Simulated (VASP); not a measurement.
# SiO2 (P1) in VASP: relaxation of the atoms with PBE

Aim: the relaxation of the atoms of SiO2 with PBE.

Program: VASP 6.6.1. These are calculated values, not measurements. Logs are shortened: lines on timing, memory, paths and dates and some standing lists are left out, and cuts for length are marked.

## 1. The cell of the first run

The typed cell holds 6 atoms: a = 4.233 Å, b = 4.233 Å, c = 2.693 Å, α = 90.00°, β = 90.00°, γ = 90.00°.

## 2. Relaxation of the atoms, PBE (atoms moved at random)

INCAR reads:

```
SYSTEM = SiO2
  ALGO = Normal
  EDIFF = 1E-7
  EDIFFG = -0.002
  EFERMI = MIDGAP
  ENCUT = 640
  GGA = PE
  GGA_COMPAT = .False.
  IBRION = 2
  ISIF = 2
  ISMEAR = 0
  KPAR = 4
  LASPH = .True.
  LCHARG = .False.
  LREAL = .False.
  LWAVE = .False.
  NELM = 120
  NELMIN = 4
  NSW = 120
  PREC = Accurate
  SIGMA = 0.03
```

KPOINTS reads:

```
Automatic mesh
0
Gamma
  5 5 8
  0 0 0
```

POSCAR reads:

```
SiO2
1.0
    4.2331690000      0.0000000000      0.0000000000
    0.0000000000      4.2331690000      0.0000000000
    0.0000000000      0.0000000000      2.6934950000
Si O
2 4
Direct
    0.0021580000      0.0133580000     -0.0205840000
    0.4969430000      0.5148020000      0.4861140000
    0.7940380000      0.1804970000      0.4665610000
    0.2994550000      0.3006200000     -0.0056480000
    0.2049030000      0.8001410000      0.4809040000
    0.6753640000      0.6964940000     -0.0274780000
```

Potentials or basis: VASP PAW PBE potentials, release 64 (Si, O).

On the command line:

```bash
$ cat potpaw_PBE.64/Si/POTCAR potpaw_PBE.64/O/POTCAR > POTCAR
$ mpirun -np 4 vasp_std > vasp.out
```

OUTCAR:

```text
SYSTEM = SiO2
   EDIFF = 1E-7
   EDIFFG = -0.002
   EFERMI = MIDGAP
   ENCUT = 640
   GGA = PE
   IBRION = 2
   ISIF = 2
   ISMEAR = 0
   LASPH = .True.
   LREAL = .False.
   NELM = 120
   NELMIN = 4
   NSW = 120
   PREC = Accurate

 ion  position               nearest neighbor table
   1  0.002  0.013  0.979-   3 1.73   4 1.75   3 1.78   5 1.83   5 1.84   6 1.93
   2  0.497  0.515  0.486-   6 1.70   5 1.73   6 1.75   4 1.81   4 1.84   3 1.89
   3  0.794  0.180  0.467-   1 1.73   1 1.78   2 1.89
   4  0.299  0.301  0.994-   1 1.75   2 1.81   2 1.84
   5  0.205  0.800  0.481-   2 1.73   1 1.83   1 1.84
   6  0.675  0.696  0.973-   2 1.70   2 1.75   1 1.93

  LATTYP: Found a simple tetragonal cell.
 ALAT       =     4.2331690000
 C/A-ratio  =     0.6362833612

  Lattice vectors:

 A1 = (   4.2331690000,   0.0000000000,   0.0000000000)
 A2 = (   0.0000000000,   4.2331690000,   0.0000000000)
 A3 = (   0.0000000000,   0.0000000000,   2.6934950000)

Analysis of symmetry for initial positions (statically):
=====================================================================
 Subroutine PRICEL returns:
 Original cell was already a primitive cell.

 Routine SETGRP: Setting up the symmetry group for a
 simple tetragonal supercell.

 Subroutine GETGRP returns: Found  1 space group operations
 (whereof  1 operations were pure point group operations)
 out of a pool of 16 trial point group operations.

The static configuration has the point symmetry C_1 .

Analysis of symmetry for dynamics (positions and initial velocities):
=====================================================================
 Subroutine PRICEL returns:
 Original cell was already a primitive cell.

 Routine SETGRP: Setting up the symmetry group for a
 simple tetragonal supercell.

 Subroutine GETGRP returns: Found  1 space group operations
 (whereof  1 operations were pure point group operations)
 out of a pool of 16 trial point group operations.

The dynamic configuration has the point symmetry C_1 .

 Subroutine INISYM returns: Found  1 space group operations
 (whereof  1 operations are pure point group operations),
 and found     1 'primitive' translations

----------------------------------------------------------------------------------------

                                     Primitive cell

  volume of cell :      48.2667

  direct lattice vectors                    reciprocal lattice vectors
     4.233169000  0.000000000  0.000000000     0.236229643  0.000000000  0.000000000
     0.000000000  4.233169000  0.000000000     0.000000000  0.236229643  0.000000000
     0.000000000  0.000000000  2.693495000     0.000000000  0.000000000  0.371264844

  length of vectors
     4.233169000  4.233169000  2.693495000     0.236229643  0.236229643  0.371264844

  position of ions in fractional coordinates (direct lattice)
     0.002158000  0.013358000  0.979416000
     0.496943000  0.514802000  0.486114000
     0.794038000  0.180497000  0.466561000
     0.299455000  0.300620000  0.994352000
     0.204903000  0.800141000  0.480904000
     0.675364000  0.696494000  0.972522000

  ion indices of the primitive-cell ions
   primitive index   ion index
                 1           1
                 2           2
                 3           3
                 4           4
                 5           5
                 6           6

----------------------------------------------------------------------------------------

 KPOINTS: Automatic mesh

Automatic generation of k-mesh.
 Grid dimensions read from file:
 generate k-points for:    5    5    8

 Generating k-lattice:

  Cartesian coordinates                     Fractional coordinates (reciprocal lattice)
     0.047245929  0.000000000  0.000000000     0.200000000  0.000000000  0.000000000
     0.000000000  0.047245929  0.000000000     0.000000000  0.200000000  0.000000000
     0.000000000  0.000000000  0.046408105     0.000000000  0.000000000  0.125000000

  Length of vectors
     0.047245929  0.047245929  0.046408105

  Shift w.r.t. Gamma in fractional coordinates (k-lattice)
     0.000000000  0.000000000  0.000000000

 Subroutine IBZKPT returns following result:
 ===========================================

 Found    101 irreducible k-points:

 Following reciprocal coordinates:
            Coordinates               Weight
  0.000000  0.000000  0.000000      1.000000
  0.200000  0.000000  0.000000      2.000000
  0.000000  0.200000  0.000000      2.000000
  0.400000  0.000000  0.000000      2.000000
  0.000000  0.400000  0.000000      2.000000
  0.200000  0.200000  0.000000      2.000000
[... 16 lines left out ...]
  0.200000  0.200000  0.125000      2.000000
 -0.200000  0.200000  0.125000      2.000000
 [... further k-points ...]
   k-points           NKPTS =    101   k-points in BZ     NKDIM =    101   number of bands    NBANDS=     20
   number of dos      NEDOS =    301   number of ions     NIONS =      6
   total plane-waves  NPLWV =  31104
   dimension x,y,z NGX =    36 NGY =   36 NGZ =   24
   dimension x,y,z NGXF=    72 NGYF=   72 NGZF=   48
   ions per type =               2   4
   NGX,Y,Z   is equivalent  to a cutoff of  14.14, 14.14, 14.81 a.u.
   NGXF,Y,Z  is equivalent  to a cutoff of  28.28, 28.28, 29.63 a.u.
 SYSTEM =  SiO2
   PREC   = accura    normal or accurate (medium, high low for compatibility)
   ISTART =      0    job   : 0-new  1-cont  2-samecut
   ICHARG =      2    charge: 1-file 2-atom 10-const
   ISPIN  =      1    spin polarized calculation?
   LNONCOLLINEAR =      F non collinear calculations
   LSORBIT =      F    spin-orbit coupling
   LASPH  =      T    aspherical Exc in radial PAW
   ENCUT  =  640.0 eV  47.04 Ry    6.86 a.u.   8.73  8.73  5.56*2*pi/ulx,y,z
   NELM   =    120;   NELMIN=  4; NELMDL= -5     # of ELM steps
   EDIFF  = 0.1E-06   stopping-criterion for ELM
   LREAL  =      F    real-space projection
   EDIFFG = -.2E-02   stopping-criterion for IOM
   NSW    =    120    number of steps for IOM
   IBRION =      2    ionic relax: 0-MD 1-quasi-New 2-CG
   NFREE  =      1    steps in history (QN), initial steepest desc. (CG)
   ISIF   =      2    stress and relaxation
   ISYM   =      2    0-nonsym 1-usesym 2-fastsym
   POTIM  = 0.5000    time-step for ionic-motion
   TEBEG  =    0.0;   TEEND  =   0.0 temperature during run

   SCALEE = 1.0000    scale energy and forces
   PSTRESS=    0.0 pullay stress
   NELECT =      32.0000    total number of electrons
   NUPDOWN=      -1.0000    fix difference up-down
   EMIN   =  10.00;   EMAX   =-10.00  energy-range for DOS
   EFERMI =   0.00;   METHOD = MIDGAP
   ISMEAR =     0;   SIGMA  =   0.03  broadening in eV -4-tet -1-fermi 0-gaus
   EFERMI_NEDOS =   21; number of points for ismear=-14 and -15
   IALGO  =     38    algorithm
   IMIX   =      4    mixing-type and parameters
     AMIX     =   0.40;   BMIX     =  1.00
     AMIX_MAG =   1.60;   BMIX_MAG =  1.00
  volume/ion in A,a.u.               =       8.04        54.29
  Fermi-wavevector in a.u.,A,eV,Ry     =   1.427499  2.697581 27.725303  2.037752
  Thomas-Fermi vector in A             =   2.547662
   LORBIT       =      0    0 simple, 1 ext, 2 COOP (PROOUT), +10 PAW based schemes
   GGA     = PE    functional components
   LHFCALC =     F    Hartree Fock is set to
   AEXX    =    0.0000 exact exchange contribution
   IVDW    =     0    specifies the selected vdW correction
   LEPSILON=     F    determine dielectric tensor
   LRPA    =     F    only Hartree local field effects (RPA)

   CSHIFT  =0.1000    complex shift for real part using Kramers Kronig

   OMEGAMAX=  -1.0    maximum frequency
 conjugate gradient relaxation of ions
 non-spin polarized calculation
 Gauss-broadening in eV      SIGMA  =   0.03
  energy-cutoff  :      640.00
  volume of cell :       48.27
 maximum number of plane-waves:      1811
   NGX = 17   NGY = 17   NGZ = 11

--------------------------------------- Ionic step        1  -------------------------------------------

 number of electron      32.0000000 magnetization

 Free energy of the ion-electron system (eV)
  ---------------------------------------------------
  ext. energy  EPLUGINS =         0.00000000
  ---------------------------------------------------
  free energy    TOTEN  =       -46.03997891 eV

  energy without entropy =      -46.03997891  energy(sigma->0) =      -46.03997891

------------------------ aborting loop because EDIFF is reached ----------------------------------------

  FORCE on cell =-STRESS in cart. coord.  units (eV):
  Direction    XX          YY          ZZ          XY          YZ          ZX
  --------------------------------------------------------------------------------------
  -------------------------------------------------------------------------------------
  Total        0.4105670      0.3403566      0.6500396      0.2666411      0.3164205      0.1180570
  in kB       13.6284752     11.2978907     21.5775922      8.8509579     10.5033489      3.9188162
  external PRESSURE =      15.5013194 kB  Pullay stress =       0.0000000 kB
[... 101 lines left out ...]
  FREE ENERGIE OF THE ION-ELECTRON SYSTEM (eV)
  ---------------------------------------------------
  free  energy   TOTEN  =       -46.2858093484 eV

  energy  without entropy=      -46.2858093484  energy(sigma->0) =      -46.28580935

[... ionic steps 4 to 17 ...]

--------------------------------------- Ionic step       18  -------------------------------------------

 number of electron      31.9999997 magnetization

------------------------ aborting loop because EDIFF is reached ----------------------------------------
[... 75 lines left out ...]
--------------------------------------- Ionic step       20  -------------------------------------------

 number of electron      31.9999998 magnetization

 Free energy of the ion-electron system (eV)
  ---------------------------------------------------
  ext. energy  EPLUGINS =         0.00000000
  ---------------------------------------------------
  free energy    TOTEN  =       -46.33919326 eV

  energy without entropy =      -46.33919326  energy(sigma->0) =      -46.33919326

 E-fermi :  10.2445     XC(G=0): -12.0820

 val. band max:        7.7357815622   @ k =   0.0000   0.0000   0.0000
 cond. band min:      12.7531680774   @ k =   0.0000   0.0000   0.0000
 fundamental gap:      5.0173865152
 Fermi energy:        10.2444748198

 k-point     1 :       0.0000    0.0000    0.0000
  band No.  band energies     occupation
      1     -14.4743      2.00000
      2     -11.0134      2.00000
      3     -11.0133      2.00000
      4     -10.8425      2.00000
      5      -2.8831      2.00000
      6       1.5052      2.00000
[... 541 lines left out ...]
     19      16.7339      0.00000
     20      17.4499      0.00000

 [... further k-points ...]

------------------------ aborting loop because EDIFF is reached ----------------------------------------

  FORCE on cell =-STRESS in cart. coord.  units (eV):
  Direction    XX          YY          ZZ          XY          YZ          ZX
  --------------------------------------------------------------------------------------
  -------------------------------------------------------------------------------------
  Total       -0.1415823     -0.1398446     -0.1550357      0.0000287     -0.0000876     -0.0000022
  in kB       -4.6997227     -4.6420388     -5.1462987      0.0009510     -0.0029064     -0.0000721
  external PRESSURE =      -4.8293534 kB  Pullay stress =       0.0000000 kB
[... 21 lines left out ...]
  FREE ENERGIE OF THE ION-ELECTRON SYSTEM (eV)
  ---------------------------------------------------
  free  energy   TOTEN  =       -46.3391932638 eV

  energy  without entropy=      -46.3391932638  energy(sigma->0) =      -46.33919326

 reached required accuracy - stopping structural energy minimisation
```

It took 2.1 min on 4 MPI ranks of Intel Xeon 6975P-C (Granite Rapids), shared host; peak memory 0.24 GiB.

Results:

| Quantity | Value |
| --- | --- |
| Free energy | -46.3392 eV |
| Energy gained by relaxing | 49.9 meV/atom |
| Ionic steps | 20 |
| Pressure after relaxing | -0.5 GPa |
| Band gap on the k mesh | 5.02 eV |

The path:
```
step  energy change (eV)  largest force (eV/Å)  pressure (GPa)
   1              0.0000                2.6747            1.55
   2             -0.1076                2.4144            1.56
   3             -0.2458                1.0729           -0.15
   4             -0.2910                0.5442            0.01
   5             -0.2951                0.2737           -0.12
   6             -0.2983                0.1260           -0.55
   7             -0.2985                0.0823           -0.48
   8             -0.2989                0.0596           -0.54
   9             -0.2989                0.0451           -0.53
  10             -0.2991                0.0213           -0.49
  11             -0.2991                0.0209           -0.49
  12             -0.2991                0.0186           -0.48
  13             -0.2991                0.0262           -0.46
  14             -0.2992                0.0207           -0.46
  15             -0.2992                0.0185           -0.47
  16             -0.2992                0.0085           -0.49
  17             -0.2992                0.0101           -0.50
  18             -0.2992                0.0034           -0.49
  19             -0.2992                0.0025           -0.48
  20             -0.2992                0.0015           -0.48
```

Final structure:
```
Si O
1.0
     4.23317    0.00000    0.00000
     0.00000    4.23317    0.00000
     0.00000    0.00000    2.69349
Si O
2 4
Direct
  0.99549 0.00099 0.98000
  0.49547 0.50099 0.47996
  0.80228 0.19416 0.47999
  0.30228 0.30781 0.97996
  0.18867 0.80780 0.47999
  0.68868 0.69416 0.97997
```

Caveat: the cell differs from its parent crystal (atoms moved at random).
